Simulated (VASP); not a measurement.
Write the native input for VASP 6.6.1 that does the following.

```yaml
Task: single point
Functional: PBE
Potentials_or_basis: VASP PAW PBE potentials, release 64 (Pb_d, Se)
Cutoff: 500 eV
k_mesh: 2 × 2 × 1, shifted
Occupations: gaussian, width 0.1 eV
Spin: no spin polarisation
Dipole_correction: no
Further_INCAR_settings: ALGO = Normal; EDIFF = 1e-06; NBANDS = 94; ISYM = 0
```

The structure of PbSe lies in POSCAR:

```
PbSe
1.0
   -6.2363020000      0.0000000000      6.2508840000
   -6.2363020000      0.0000000000     -6.2508840000
    3.1181510000    -12.0007990000      0.0000000000
Pb Se
8 8
Direct
    0.9026335000      0.9046350000      0.6145370000
    0.9026335000      0.4046350000      0.6145370000
    0.4026335000      0.9046350000      0.6145370000
    0.4026335000      0.4046350000      0.6145370000
    0.5953650000      0.5973665000      0.3854630000
    0.5953650000      0.0973665000      0.3854630000
    0.0953650000      0.5973665000      0.3854630000
    0.0953650000      0.0973665000      0.3854630000
    0.6477905000      0.6627885000      0.6211580000
    0.6477905000      0.1627885000      0.6211580000
    0.1477905000      0.6627885000      0.6211580000
    0.1477905000      0.1627885000      0.6211580000
    0.8372115000      0.8522095000      0.3788420000
    0.8372115000      0.3522095000      0.3788420000
    0.3372115000      0.8522095000      0.3788420000
    0.3372115000      0.3522095000      0.3788420000
```

The input as run:

INCAR

```
PREC = Accurate
ENCUT = 500
EDIFF = 1E-6
ISMEAR = 0
SIGMA = 0.1
LREAL = False
LASPH = True
NELM = 120
ALGO = Normal
ISIF = 2
LWAVE = False
LCHARG = False
GGA = PE
NBANDS = 94
ISYM = 0
GGA_COMPAT = False
```

KPOINTS

```
Automatic mesh
0
Gamma
  2 2 1
  0.5 0.5 0
```

Potentials or basis: VASP PAW PBE potentials, release 64 (Pb_d, Se).

Launch:

```sh
$ cat potpaw_PBE.64/Pb_d/POTCAR potpaw_PBE.64/Se/POTCAR > POTCAR
$ mpirun -np 1 vasp_std > vasp.out
```

Results of the run:

| Quantity | Value |
| --- | --- |
| Largest force | 0.061 eV/Å |
| Band gap on the k mesh | 2.03 eV |

Caveat: there is no dipole correction, which matters where the two faces differ; spin-orbit coupling is left out, which moves the levels of the heavy elements.

It took 6.2 min on 1 thread of Oxide Virtual Turin-like Processor, on a shared host, peak memory 0.73 GiB.
